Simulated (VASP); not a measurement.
Crystal: Te.

```
Te
1.0
     3.33000    0.00000    0.00000
    -1.66500    2.88386    0.00000
     0.00000    0.00000    5.43789
Te
2
Direct
  0.33333 0.66667 0.25000
  0.66667 0.33333 0.75000
```

This isn't the form of Te at room conditions, which is trigonal, of chains.

```yaml
Program: VASP 6.6.1
Task: relaxation of cell and atoms
Functional: PBEsol
Potentials_or_basis: VASP PAW PBE potentials, release 64 (Te)
Cutoff: 500 eV
k_mesh: 14 × 14 × 8
Occupations: fermi-dirac, width 0.05 eV
Spin: no spin polarisation
```

At the start: pressure 2.0 GPa; volume 26.11 Å³/atom.

Q: How do energy, volume and symmetry change on relaxing?

A: Over 18 steps the energy falls by 194.9 meV/atom and the volume is 29.46 Å³/atom (+12.8 %); space group P6_3/mmc (No. 194, to 0.1 Å) before and after.

The path:
```
step  energy change (eV)  largest force (eV/Å)  pressure (GPa)  volume (Å³)
   1              0.0000                0.0000            2.00        52.22
   2             -0.0585                0.0000           -1.13        54.69
   3             -0.0796                0.0000           -2.96        56.56
   4             -0.1222                0.0000           -2.63        56.46
   5             -0.2552                0.0000           -0.66        55.91
   6             -0.2384                0.0000            8.16        53.69
   7             -0.3359                0.0000            2.20        55.15
   8             -0.3276                0.0000            5.01        54.46
   9             -0.3412                0.0000            3.63        54.79
  10             -0.3609                0.0000            3.33        56.00
  11             -0.3613                0.0000            3.23        56.52
  12             -0.3841                0.0000            1.33        58.02
  13             -0.3895                0.0000           -0.14        59.35
  14             -0.3895                0.0000           -0.03        59.25
  15             -0.3895                0.0000            0.02        59.19
  16             -0.3896                0.0000            0.03        59.17
  17             -0.3898                0.0000            0.04        59.08
  18             -0.3898                0.0000            0.06        58.91
```

Final structure:
```cif
data_structure
_symmetry_space_group_name_H-M 'P 1'
_symmetry_Int_Tables_number 1
_cell_length_a 3.9346
_cell_length_b 3.9346
_cell_length_c 4.3941
_cell_angle_alpha 90.000
_cell_angle_beta 90.000
_cell_angle_gamma 120.000
_cell_volume 58.91
loop_
_atom_site_label
_atom_site_type_symbol
_atom_site_fract_x
_atom_site_fract_y
_atom_site_fract_z
_atom_site_occupancy
Te1 Te 0.33333 0.66667 0.25000 1
Te2 Te 0.66667 0.33333 0.75000 1
```

Caveat: a cell axis changed by over 15 % at a fixed basis, so the end point is rough; the PAW data sets were made with another functional, which shifts forces and pressure a little.

The PBEsol cell relaxation behind this (2 atoms in its input) took 7.4 min of wall time on one MPI rank of Intel Xeon (Emerald Rapids). Launch command: `mpirun -np 1 vasp_std > vasp.out`. The host was shared, so the time is rough.
